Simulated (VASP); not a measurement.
# Ga2SeS2 (P6/mmm) in VASP: relaxation of cell and atoms with PBE

Aim: the relaxation of cell and atoms of Ga2SeS2 with PBE.

Everything below comes from runs of VASP 6.6.1. Logs are shortened: lines on timing, memory, paths and dates and some standing lists are left out, and cuts for length are marked.

## (1) The cell of the first run

It takes space group P6/mmm (No. 191, hexagonal). The conventional cell has a = 4.444 Å, b = 4.444 Å, c = 7.737 Å, α = 90.00°, β = 90.00°, γ = 120.00°. Ga (site symmetry 6mm) has 1 Se at 2.38 Å and 6 S at 2.97 Å and 1 Ga at 2.98 Å within 3.1 Å. Within 3.1 Å of Se (site symmetry 6/mmm) lie 2 Ga at 2.38 Å. S (site symmetry -6m2) has 3 S at 2.57 Å and 6 Ga at 2.97 Å within 3.4 Å.

The cell was generated, and may not be a known phase.

## (2) Relaxation of cell and atoms, PBE

INCAR reads:

```
PREC = Accurate
ENCUT = 500
EDIFF = 1E-7
ISMEAR = 0
SIGMA = 0.1
LREAL = False
LASPH = True
NELM = 120
ALGO = Normal
ISIF = 3
LWAVE = False
LCHARG = False
GGA = PE
IBRION = 2
NSW = 100
EDIFFG = -0.01
GGA_COMPAT = False
NELMIN = 4
```

KPOINTS reads:

```
regular mesh
0
Gamma
  12 12 6
```

POSCAR reads:

```
Ga2SeS2
1.0
    4.4439950860      0.0000000000      0.0000000000
   -2.2219975430      3.8486126388      0.0000000000
    0.0000000000      0.0000000000      7.7372957670
Ga Se S
2 1 2
Direct
    0.0000000000      0.0000000000      0.6923567544
    0.0000000000      0.0000000000      0.3076432456
    0.0000000000      0.0000000000      0.0000000000
    0.3333333333      0.6666666667      0.5000000000
    0.6666666667      0.3333333333      0.5000000000
```

Potentials or basis: VASP PAW PBE potentials, release 64 (Ga_d, Se, S).

On the command line:

```bash
$ cat potpaw_PBE.64/Ga_d/POTCAR potpaw_PBE.64/Se/POTCAR potpaw_PBE.64/S/POTCAR > POTCAR
$ mpirun -np 1 vasp_std > vasp.out
```

OUTCAR:

```text
PREC = Accurate
   ENCUT = 500
   EDIFF = 1E-7
   ISMEAR = 0
   LREAL = False
   LASPH = True
   NELM = 120
   ISIF = 3
   GGA = PE
   IBRION = 2
   NSW = 100
   EDIFFG = -0.01
   NELMIN = 4

 ion  position               nearest neighbor table
   1  0.000  0.000  0.692-   3 2.38
   2  0.000  0.000  0.308-   3 2.38
   3  0.000  0.000  0.000-   1 2.38   2 2.38
   4  0.333  0.667  0.500-   5 2.57   5 2.57   5 2.57
   5  0.667  0.333  0.500-   4 2.57   4 2.57   4 2.57

  LATTYP: Found a hexagonal cell.
 ALAT       =     4.4439950860
 C/A-ratio  =     1.7410675793

  Lattice vectors:

 A1 = (   4.4439950860,   0.0000000000,   0.0000000000)
 A2 = (  -2.2219975430,   3.8486126388,   0.0000000000)
 A3 = (   0.0000000000,   0.0000000000,   7.7372957670)

Analysis of symmetry for initial positions (statically):
=====================================================================
 Subroutine PRICEL returns:
 Original cell was already a primitive cell.

 Routine SETGRP: Setting up the symmetry group for a
 hexagonal supercell.

 Subroutine GETGRP returns: Found 24 space group operations
 (whereof 24 operations were pure point group operations)
 out of a pool of 24 trial point group operations.

The static configuration has the point symmetry D_6h.

Analysis of symmetry for dynamics (positions and initial velocities):
=====================================================================
 Subroutine PRICEL returns:
 Original cell was already a primitive cell.

 Routine SETGRP: Setting up the symmetry group for a
 hexagonal supercell.

 Subroutine GETGRP returns: Found 24 space group operations
 (whereof 24 operations were pure point group operations)
 out of a pool of 24 trial point group operations.

The dynamic configuration has the point symmetry D_6h.

 Subroutine INISYM returns: Found 24 space group operations
 (whereof 24 operations are pure point group operations),
 and found     1 'primitive' translations

----------------------------------------------------------------------------------------

                                     Primitive cell

  volume of cell :     132.3326

  direct lattice vectors                    reciprocal lattice vectors
     4.443995086  0.000000000  0.000000000     0.225022751  0.129916946  0.000000000
    -2.221997543  3.848612639  0.000000000     0.000000000  0.259833892  0.000000000
[... 99 lines left out ...]
   POTIM  = 0.5000    time-step for ionic-motion
   TEBEG  =    0.0;   TEEND  =   0.0 temperature during run
   PSTRESS=    0.0 pullay stress
   NELECT =      44.0000    total number of electrons
   NUPDOWN=      -1.0000    fix difference up-down
   EMIN   =  10.00;   EMAX   =-10.00  energy-range for DOS
   EFERMI =   0.00;   METHOD = LEGACY
   ISMEAR =     0;   SIGMA  =   0.10  broadening in eV -4-tet -1-fermi 0-gaus
   EFERMI_NEDOS =   21; number of points for ismear=-14 and -15
   IALGO  =     38    algorithm
   IMIX   =      4    mixing-type and parameters
     AMIX     =   0.40;   BMIX     =  1.00
     AMIX_MAG =   1.60;   BMIX_MAG =  1.00
  volume/ion in A,a.u.               =      26.47       178.60
  Fermi-wavevector in a.u.,A,eV,Ry     =   1.134149  2.143231 17.501088  1.286294
  Thomas-Fermi vector in A             =   2.270853
   LORBIT       =      0    0 simple, 1 ext, 2 COOP (PROOUT), +10 PAW based schemes
   GGA     = PE    functional components
   LHFCALC =     F    Hartree Fock is set to
   AEXX    =    0.0000 exact exchange contribution
   IVDW    =     0    specifies the selected vdW correction
   LEPSILON=     F    determine dielectric tensor
   LRPA    =     F    only Hartree local field effects (RPA)
 conjugate gradient relaxation of ions
 non-spin polarized calculation
 Gauss-broadening in eV      SIGMA  =   0.10
  energy-cutoff  :      500.00
  volume of cell :      132.33
 maximum number of plane-waves:      3378
   NGX = 17   NGY = 17   NGZ = 29

--------------------------------------- Ionic step        1  -------------------------------------------

 number of electron      44.0000044 magnetization

 Free energy of the ion-electron system (eV)
  ---------------------------------------------------
  ext. energy  EPLUGINS =         0.00000000
  ---------------------------------------------------
  free energy    TOTEN  =       -16.06208914 eV

  energy without entropy =      -16.04599222  energy(sigma->0) =      -16.05404068

------------------------ aborting loop because EDIFF is reached ----------------------------------------

  FORCE on cell =-STRESS in cart. coord.  units (eV):
  Direction    XX          YY          ZZ          XY          YZ          ZX
  --------------------------------------------------------------------------------------
  -------------------------------------------------------------------------------------
  Total        0.1453869      0.1453869     -0.4209176      0.0000000      0.0000000      0.0000000
  in kB        1.7602284      1.7602284     -5.0961320      0.0000000      0.0000000      0.0000000
  external PRESSURE =      -0.5252250 kB  Pullay stress =       0.0000000 kB
[... 260 lines left out ...]
--------------------------------------- Ionic step        8  -------------------------------------------

 number of electron      44.0000003 magnetization

 Free energy of the ion-electron system (eV)
  ---------------------------------------------------
  ext. energy  EPLUGINS =         0.00000000
  ---------------------------------------------------
  free energy    TOTEN  =       -16.07774104 eV

  energy without entropy =      -16.06121422  energy(sigma->0) =      -16.06947763

 E-fermi :   2.0490     XC(G=0):  -8.6278

 val. band max:        2.0274411666   @ k =   0.0000   0.0000   0.1667
 cond. band min:       2.0558904049   @ k =   0.1667  -0.0000   0.0000
 fundamental gap:      0.0284492383
 Fermi energy:         2.0489556533

 k-point     1 :       0.0000    0.0000    0.0000
  band No.  band energies     occupation
      1     -12.8512      2.00000
      2     -12.8217      2.00000
      3     -12.6295      2.00000
      4     -12.6295      2.00000
      5     -12.6060      2.00000
      6     -12.6060      2.00000
[... 685 lines left out ...]
     25       5.0172      0.00000
     26       5.6921      0.00000

 [... further k-points ...]

------------------------ aborting loop because EDIFF is reached ----------------------------------------

  FORCE on cell =-STRESS in cart. coord.  units (eV):
  Direction    XX          YY          ZZ          XY          YZ          ZX
  --------------------------------------------------------------------------------------
  -------------------------------------------------------------------------------------
  Total        0.0073724      0.0073724     -0.0208745      0.0000000     -0.0000000      0.0000000
  in kB        0.0896413      0.0896413     -0.2538143      0.0000000     -0.0000000      0.0000000
  external PRESSURE =      -0.0248439 kB  Pullay stress =       0.0000000 kB
[... 20 lines left out ...]
  FREE ENERGIE OF THE ION-ELECTRON SYSTEM (eV)
  ---------------------------------------------------
  free  energy   TOTEN  =       -16.0777410365 eV

  energy  without entropy=      -16.0612142227  energy(sigma->0) =      -16.06947763

 reached required accuracy - stopping structural energy minimisation
```

Wall time 10 min (1 thread of Intel Xeon 6975P-C (Granite Rapids), shared host); peak memory 0.41 GiB.

Results:

- Free energy: -16.0777 eV
- Relaxed volume: 26.35 Å³/atom
- Relaxed cell: a = 4.485 Å, b = 4.485 Å, c = 7.563 Å, α = 90.00°, β = 90.00°, γ = 120.00°
- Space group after relaxing (to 0.1 Å): P6/mmm (No. 191)
- Energy gained by relaxing: 3.1 meV/atom
- Ionic steps: 8
- Pressure after relaxing: 0.0 GPa
- Largest force after relaxing: 0.004 eV/Å
- Band gap on the k mesh: zero (bands 22 and 23 overlap by 1.23 eV)

Forces on the atoms (eV/Å):
```
Ga   0.000  0.000  0.004
Ga   0.000  0.000 -0.004
Se   0.000  0.000  0.000
S    0.000  0.000  0.000
S    0.000  0.000  0.000
```

The path:
```tsv
step	energy change (eV)	largest force (eV/Å)	pressure (GPa)	volume (Å³)
1	0.0000	0.1864	-0.05	132.33
2	-0.0050	0.1530	-0.03	132.17
3	-0.0141	0.0515	0.05	131.65
4	-0.0048	0.2133	0.29	130.55
5	-0.0155	0.0048	0.11	131.38
6	-0.0155	0.0030	0.11	131.35
7	-0.0156	0.0055	-0.07	132.00
8	-0.0157	0.0044	0.00	131.77
```

Final structure:
```yaml
crystal:
  lattice:
    - [4.48538, 0.00000, 0.00000]
    - [-2.24269, 3.88445, 0.00000]
    - [0.00000, 0.00000, 7.56280]
  atoms:
    - { symbol: Ga, position: [0.00000, 0.00000, 0.68581] }
    - { symbol: Ga, position: [0.00000, 0.00000, 0.31419] }
    - { symbol: Se, position: [0.00000, 0.00000, 0.00000] }
    - { symbol: S, position: [0.33333, 0.66667, 0.50000] }
    - { symbol: S, position: [0.66667, 0.33333, 0.50000] }
```

The gap in the log of VASP goes by the Fermi energy; the results here count the filled bands.